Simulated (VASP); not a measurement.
Input of a VASP 6.6.1 run:

Contents of INCAR:

```
PREC = Accurate
ENCUT = 520
EDIFF = 1E-7
ISMEAR = 0
SIGMA = 0.05
LREAL = Auto
LASPH = True
NELM = 100
ALGO = Normal
ISIF = 2
LWAVE = False
LCHARG = False
LDIPOL = True
IDIPOL = 3
DIPOL = 0.5 0.5 0.500
GGA = PS
IBRION = 2
NSW = 80
EDIFFG = -0.02
LUSENCCL = False
```

File KPOINTS:

```
Automatic mesh
0
Gamma
  7 5 1
```

The input POSCAR:

```
ZnS
1.0
    3.7815892047      0.0000000000      0.0000000000
    0.0000000000      6.2089530274      0.0000000000
    0.0000000000      0.0000000000     25.9165077266
Zn S
8 8
Direct
    0.0000000000      0.9945572075      0.2893908423
    0.5000000000      0.4945572075      0.3315126738
    0.5000000000      0.9945572075      0.4157563369
    0.0000000000      0.4945572075      0.4578781685
    0.0000000000      0.9945572075      0.5421218315
    0.5000000000      0.4945572075      0.5842436631
    0.5000000000      0.9945572075      0.6684873262
    0.0000000000      0.4945572075      0.7106091577
    0.0000000000      0.6204427925      0.2893908423
    0.5000000000      0.1204427925      0.3315126738
    0.5000000000      0.6204427925      0.4157563369
    0.0000000000      0.1204427925      0.4578781685
    0.0000000000      0.6204427925      0.5421218315
    0.5000000000      0.1204427925      0.5842436631
    0.5000000000      0.6204427925      0.6684873262
    0.0000000000      0.1204427925      0.7106091577
```

Potentials or basis: VASP PAW PBE potentials, release 64 (Zn, S).

Run with:

```bash
$ cat potpaw_PBE.64/Zn/POTCAR potpaw_PBE.64/S/POTCAR > POTCAR
$ mpirun -np 1 vasp_std > vasp.out
```

Task: Estimate the energy gained by relaxing.

Result: 69.3 meV/atom.

Task: What does it give for the band gap on the k mesh?

Result: 2.23 eV.

Step by step:
```tsv
step	energy change (eV)	largest force (eV/Å)	pressure (GPa)
1	0.0000	1.6832	-0.53
2	-0.3796	1.2650	-0.37
3	-0.6669	1.0296	0.04
4	-0.8739	0.4471	-0.10
5	-0.9092	0.5951	-0.18
6	-1.0160	0.3788	-0.23
7	-1.0432	0.3240	-0.25
8	-1.0647	0.1364	-0.21
9	-1.0664	0.1630	-0.19
10	-1.0773	0.1202	-0.18
11	-1.0914	0.1735	-0.16
12	-1.0998	0.0930	-0.12
13	-1.1060	0.0864	-0.07
14	-1.1061	0.0939	-0.06
15	-1.1084	0.0367	-0.05
16	-1.1086	0.0327	-0.04
17	-1.1091	0.0282	-0.05
18	-1.1091	0.0365	-0.06
19	-1.1094	0.0153	-0.06
```

Caveat: the PAW data sets were made with another functional, which shifts forces and pressure a little.

Time and hardware: the PBEsol relaxation behind this (16 atoms in its input) took 48 min of wall time on one NVIDIA H100 GPU, with one MPI rank of AMD EPYC 7R13 (Zen 3). The host and GPU were shared with other jobs, which can slow a run.
